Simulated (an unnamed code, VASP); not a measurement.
One calculation of BaTiO3, two programs

```xyz
5
Lattice="3.9998 0.0200 0.0200 0.0200 3.9998 0.0200 0.0201 0.0201 4.0180" Properties=species:S:1:pos:R:3 pbc="T T T"
Ba    0.0000    0.0000    0.0000
Ti    2.0199    2.0199    2.0290
O     2.0099    2.0099    0.0200
O     2.0099    0.0200    2.0190
O     0.0200    2.0099    2.0190
```

Change from the starting cell: equal xy, yz and zx shear strains of +1 %.

Alike in both runs: task single point; functional PBE; k mesh 7 × 7 × 7; occupations fermi-dirac, width 0.03 eV; no spin polarisation.

```csv
,VASP,unnamed code
version,VASP 6.6.1,unnamed code
potentials or method,"VASP PAW PBE potentials, release 64 (Ba_sv, Ti_sv, O), cutoff 520 eV","all-electron LAPW, scalar-relativistic"
```

```csv
,VASP,unnamed code,unnamed code less VASP
gap on the k mesh at the Fermi level (eV),1.77,1.83,+0.060
pressure (GPa),3.5,1.7,-1.76
"traceless stress, the component that is largest in VASP (GPa)",-1.25,-1.21,+0.038
```

The unnamed code ran all-electron here, and VASP with PAW potentials.

Spin-orbit coupling is off throughout.

Cost of the runs:

|  | VASP | unnamed code |
| --- | --- | --- |
| wall time | not given | 42 s |
| run on | 1 core | 2 threads |
| processor | virtual AMD Turin | Intel Xeon 6975P-C (Granite Rapids) |
| launch command | `mpirun -np 1 vasp_std > vasp.out` | `dft run input.yaml --threads 2 --pin off --max-ram 6144MiB --backend cpu --events-out ev --progress --plain --runs-dir out` |

Each time is that of a single run on a shared host, so it is rough. A time includes anything else that the run computed. The unnamed code was a development build.
